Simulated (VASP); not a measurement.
Set up this calculation in VASP 6.6.1, as the native input.

- Task: relaxation of cell and atoms
- Functional: revPBE
- Potentials or basis: VASP PAW PBE potentials, release 64 (Fe)
- Cutoff: 600 eV
- k mesh: 13 × 13 × 13, shifted
- Occupations: fermi-dirac, width 0.02 eV
- Spin: collinear spin, ferromagnetic start
- Starting moments: [3.5] μB
- Target pressure: 10 GPa
- Dipole correction: no
- Further INCAR settings: ALGO = Normal; EDIFF = 1e-07; IBRION = 2; EDIFFG = -0.01; NSW = 80; ISIF = 3

The structure of Fe lies in POSCAR:

```
Fe
1.0
   -1.4430000000      1.4430000000      1.4430000000
    1.4430000000     -1.4430000000      1.4430000000
    1.4430000000      1.4430000000     -1.4430000000
Fe
1
Direct
    0.0000000000      0.0000000000      0.0000000000
```

These files were run (other wordings do the same):

INCAR

```
  ALGO = Normal
  EDIFF = 1E-7
  EDIFFG = -0.01
  ENCUT = 600
  GGA = RE
  GGA_COMPAT = False
  IBRION = 2
  ISIF = 3
  ISMEAR = -1
  ISPIN = 2
  LASPH = True
  LCHARG = False
  LMAXMIX = 4
  LORBIT = 11
  LREAL = False
  LWAVE = False
  MAGMOM = 3.5
  NELM = 200
  NELMIN = 4
  NSW = 80
  PREC = Accurate
  PSTRESS = 100.0
  SIGMA = 0.02
```

KPOINTS

```
Automatic mesh
0
Gamma
  13 13 13
  0.5 0.5 0.5
```

Potentials or basis: VASP PAW PBE potentials, release 64 (Fe).

The run is started by

```bash
$ cat potpaw_PBE.64/Fe/POTCAR > POTCAR
$ mpirun -np 1 vasp_std > vasp.out
```

It gave:

```yaml
Relaxed_volume: 11.08 Å³/atom
Relaxed_cell: a = 2.432 Å, b = 2.432 Å, c = 2.432 Å, α = 109.47°, β = 109.47°, γ = 109.47°
Space_group_after_relaxing_to_0.1_Å: Im-3m (No. 229)
Energy_change_on_relaxing_the_run_minimises_the_enthalpy: +7.0 meV/atom
Ionic_steps: 4
Pressure_after_relaxing: 10.0 GPa
Net_moment: 2.20 μB per cell
Site_moments: Fe +2.19 μB
Valence_electrons_inside_the_program's_atomic_spheres: Fe 7.32
```

Caveat: the cell is relaxed towards a set pressure, so the run minimises the enthalpy, not the energy; the PAW data sets were made with another functional, which shifts forces and pressure a little.

Wall time 100 s on 1 thread of Intel Xeon 8481C, with other jobs on the host, peak memory 0.15 GiB.
